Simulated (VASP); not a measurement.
**Si14GeC16 (a cell with a defect): single point with PBE**

The system is Si14GeC16 (a cell with a defect).

```
CELL_PARAMETERS angstrom
6.18792 0.00000 0.00000
-3.09396 5.35890 0.00000
0.00000 0.00000 10.12878
ATOMIC_POSITIONS crystal
Si 0.31177 0.15600 0.92463
Si 0.99544 0.99223 0.23410
Si 0.34319 0.67241 0.94325
Si 0.18284 0.84069 0.43351
Si 0.04582 0.52722 0.68532
Si 0.01237 0.50416 0.18750
Si 0.82922 0.17423 0.94006
Si 0.68269 0.34365 0.44119
Si 0.49134 0.01976 0.69008
Si 0.50095 0.00088 0.18453
Si 0.82923 0.65523 0.94071
Si 0.66223 0.83079 0.43572
Si 0.49288 0.47467 0.69273
Si 0.49951 0.49697 0.18276
Ge 0.18447 0.34139 0.43627
C 0.29905 0.15016 0.73821
C 0.17591 0.33902 0.24156
C 0.99525 0.98783 0.43022
C 0.98025 0.98985 0.97265
C 0.37560 0.68937 0.75221
C 0.18062 0.82974 0.24846
C 0.01930 0.51868 0.50387
C 0.01028 0.50553 0.00749
C 0.79457 0.26632 0.76885
C 0.67769 0.33955 0.24948
C 0.51163 0.00861 0.50111
C 0.49604 0.00567 0.00078
C 0.79378 0.52857 0.77077
C 0.64366 0.81998 0.24805
C 0.52396 0.51218 0.50791
C 0.49562 0.49128 0.99955
```

```yaml
Program: VASP 6.6.1
Task: single point
Functional: PBE
Potentials_or_basis: VASP PAW PBE potentials, release 64 (Si, Ge_d, C)
Cutoff: 520 eV
k_mesh: 1 × 1 × 1
Occupations: fermi-dirac, width 0.01 eV
Spin: no spin polarisation
Dipole_correction: no
Charge: -2
Further_INCAR_settings: LREAL = Auto; ALGO = Normal; EDIFF = 1e-06; NBANDS = 88; NELECT = 136.0
```

| Item | Value |
| --- | --- |
| Largest force | 0.040 eV/Å |

Forces on the atoms (eV/Å):
```
Si   0.005  0.001  0.007
Si   0.000  0.004 -0.001
Si  -0.003 -0.002  0.008
Si  -0.014  0.003  0.001
Si  -0.007 -0.002 -0.003
Si   0.013  0.003  0.014
Si  -0.007  0.009 -0.002
Si  -0.004  0.005  0.009
Si   0.004  0.002  0.006
Si   0.000 -0.008  0.008
Si   0.005 -0.006 -0.004
Si   0.011 -0.001 -0.001
Si   0.006  0.004  0.004
Si  -0.018 -0.001  0.014
Ge  -0.008 -0.015 -0.001
C   -0.022 -0.015  0.002
C    0.000 -0.006 -0.011
C    0.004  0.033  0.021
C   -0.014 -0.007  0.003
C    0.004  0.000 -0.026
C    0.014  0.001 -0.005
C    0.026  0.005 -0.014
C   -0.007 -0.005 -0.001
C    0.023 -0.029  0.000
C   -0.005  0.001 -0.011
C    0.000 -0.007  0.001
C    0.007  0.005 -0.004
C   -0.012  0.019  0.001
C   -0.002  0.001 -0.004
C   -0.010  0.001 -0.005
C    0.010  0.007 -0.004
```

Levels at points of the mesh, in eV from the Fermi level:
| k point | band 64 | band 65 | band 66 | band 67 | band 68 | band 69 | band 70 | band 71 | band 72 | band 73 |
| --- | --- | --- | --- | --- | --- | --- | --- | --- | --- | --- |
| (0.00, 0.00, 0.00) | -1.69 | -1.67 | -1.45 | -1.24 | -0.32 | 0.81 | 0.94 | 1.02 | 1.14 | 1.29 |

It took 92 s on 1 thread of Intel(R) Xeon(R) Processor (Emerald Rapids), with other jobs on the host, peak memory 0.4 GiB.

Caveat: the k points lie up to 1.17 Å⁻¹ apart, too coarse for converged energies, forces and pressures; the cell carries a net charge on a neutralising background, which shifts energy and pressure; the cell is charged against a uniform background, so pressure and absolute levels hang on convention.
